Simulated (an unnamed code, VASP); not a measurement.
**Si7Ge in VASP and in the unnamed code**

File INCAR:

```
SYSTEM = Si7Ge
ALGO = Normal ; EDIFF = 1E-6
ENCUT = 520 ; GGA = PS
ISIF = 2 ; ISMEAR = 0
LASPH = .True. ; LCHARG = .False.
LREAL = .False. ; LWAVE = .False.
NBANDS = 31 ; NELM = 80
PREC = Accurate ; SIGMA = 0.03
```

Contents of KPOINTS:

```
k-points
0
Gamma
  6 6 6
  0 0 0
```

The input POSCAR:

```
Si7Ge
1.0
    5.8184197575      0.0220567729      0.1623135920
    0.0220567729      5.8280513568     -0.1182132581
    0.1623135920     -0.1182132581      5.4060088520
Si Ge
7 1
Direct
    0.2801172079      0.2428193477      0.2976284833
   -0.0075743905      0.4739735306      0.4694281988
    0.4733009977      0.4678307325     -0.0022755561
    0.4822103901      0.0095220688      0.5339976655
    0.7472424897      0.2533541920      0.7398577635
    0.7382637245      0.7345647215      0.2104577128
    0.2829933703      0.8087245769      0.7274098180
    0.0034462103      0.0092108301      0.0234959142
```

Input for the unnamed code:

```yaml
crystal:
  lattice:
    - [5.8184197575, 0.0220567729, 0.162313592]
    - [0.0220567729, 5.8280513568, -0.1182132581]
    - [0.162313592, -0.1182132581, 5.406008852]
  atoms:
    - { symbol: Si, position: [0.2801172079, 0.2428193477, 0.2976284833] }
    - { symbol: Si, position: [-0.0075743905, 0.4739735306, 0.4694281988] }
    - { symbol: Si, position: [0.4733009977, 0.4678307325, -0.0022755561] }
    - { symbol: Si, position: [0.4822103901, 0.0095220688, 0.5339976655] }
    - { symbol: Si, position: [0.7472424897, 0.253354192, 0.7398577635] }
    - { symbol: Si, position: [0.7382637245, 0.7345647215, 0.2104577128] }
    - { symbol: Si, position: [0.2829933703, 0.8087245769, 0.727409818] }
    - { symbol: Ge, position: [0.0034462103, 0.0092108301, 0.0234959142] }
basis:
  ecutwfc: 420
kpoints:
  mp_grid: { grid: [6, 6, 6] }
hamiltonian:
  xc: pbesol
scf:
  occupations: { method: gaussian, width: 0.03 }
output:
  forces: true
  stress: true
  eigenvalues: true
```

Change from the starting cell: all atoms moved at random (sigma 0.15 Å a component), cell strained at random (sigma 0.03).

Alike in both runs: task single point; functional PBEsol; k mesh 6 × 6 × 6; occupations gaussian, width 0.03 eV; no spin polarisation.

|  | VASP | unnamed code |
| --- | --- | --- |
| version | VASP 6.6.1 | unnamed code |
| potentials or method | VASP PAW PBE potentials, release 64 (Si, Ge_d) | scalar-relativistic, plane waves, PAW |
| plane-wave cutoff (eV) | 520 | 420 |
| valence electrons in the cell | 42 | 42 |

```csv
,VASP,unnamed code,unnamed code less VASP
gap on the k mesh at the Fermi level (eV),none,none,-
pressure (GPa),-3.2,-3.3,-0.04
"traceless stress, the component that is largest in VASP (GPa)",-6.63,-6.60,+0.029
rms of the force components (eV/Å),2.647,2.646,-0.0013
```

VASP's potentials were made for PBE, not for PBEsol. Atom by atom the forces differ by 0.004 eV/Å (rms over components). A gap of «none» marks a metal or a gap that the smearing closes.

How long it took:

|  | VASP | unnamed code |
| --- | --- | --- |
| wall time | not given | 14 s |
| run on | 1 core | 2 threads |
| processor | Intel Xeon Platinum 8259CL (Skylake/Cascade Lake) | Intel Xeon 6975P-C (Granite Rapids) |
| launch command | `mpirun -np 1 vasp_std > vasp.out` | `dft run input.yaml --threads 2 --pin off --max-ram 5120MiB --backend cpu --events-out ev --progress --plain --runs-dir out` |

Each run was timed once on a host shared with other jobs, which can slow it. A time includes anything else that the run computed. The unnamed code was a development build. These times show the scale of the cost.
